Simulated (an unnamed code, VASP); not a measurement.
# One calculation of Mg, two programs

Contents of INCAR:

```
ALGO = Fast
EDIFF = 1E-6
ENCUT = 520
GGA = PE
ISIF = 2
ISMEAR = -1
LASPH = T
LCHARG = T
LELF = T
LREAL = F
LVHAR = T
LWAVE = F
NBANDS = 10
NELM = 80
PREC = Accurate
SIGMA = 0.05
```

The input KPOINTS:

```
k-points
0
Gamma
  10 10 10
```

POSCAR

```
Mg
1.0
    1.5926943142      0.9195424911      7.6998773267
   -1.5926943142      0.9195424911      7.6998773267
    0.0000000000     -1.8390849821      7.6998773267
Mg
3
Direct
    0.7654790000      0.7957600000      0.7756680000
    0.2114880000      0.2235670000      0.2248280000
    0.0111920000     -0.0040160000     -0.0056530000
```

input.yaml

```yaml
crystal:
  lattice:
    - [1.5926943142, 0.9195424911, 7.6998773267]
    - [-1.5926943142, 0.9195424911, 7.6998773267]
    - [0.0, -1.8390849821, 7.6998773267]
  atoms:
    - { symbol: Mg, position: [0.765479, 0.79576, 0.775668] }
    - { symbol: Mg, position: [0.211488, 0.223567, 0.224828] }
    - { symbol: Mg, position: [0.011192, -0.004016, -0.005653] }
hamiltonian:
  xc: pbe
  pseudopotentials: { kind: paw }
kpoints:
  mp_grid: { grid: [10, 10, 10] }
scf:
  occupations: { method: fermi_dirac, width: 0.05 }
output:
  forces: true
  stress: true
  eigenvalues: true
```

Change from the starting cell: atoms moved at random, drawn with an rms of 0.05 Å.

Alike in both runs: task single point; functional PBE; k mesh 10 × 10 × 10; occupations fermi-dirac, width 0.05 eV; no spin polarisation.

```csv
,VASP,unnamed code
version,VASP 6.6.1,unnamed code
potentials or method,"VASP PAW PBE potentials, release 64 (Mg)",unnamed-code PAW
plane-wave cutoff (eV),520,420
valence electrons in the cell,6,30
```

```tsv
	VASP	unnamed code	unnamed code less VASP
gap on the k mesh at the Fermi level (eV)	none	none	-
pressure (GPa)	0.7	0.8	+0.13
traceless stress, the component that is largest in VASP (GPa)	0.96	0.96	0.000
rms of the force components (eV/Å)	0.098	0.098	+0.0001
```

Atom by atom the forces differ by 0.000 eV/Å (rms over components). A gap of «none» marks a metal or a gap that the smearing closes. VASP's potentials hold 6 valence electrons a cell and the unnamed code's 30, so a difference there can come from the potentials and not from the codes.

Cost of the runs:

- unnamed code: 21 s of wall time on 2 threads of an Arm Neoverse V1, started by `dft run input.yaml --threads 2 --pin off --max-ram 5120MiB --backend cpu --events-out ev --progress --plain --runs-dir out`.

Each time is that of a single run on a host shared with other jobs, which can slow it. A run may also have computed things that aren't shown. The unnamed code was a development build. These times show the scale of the cost.
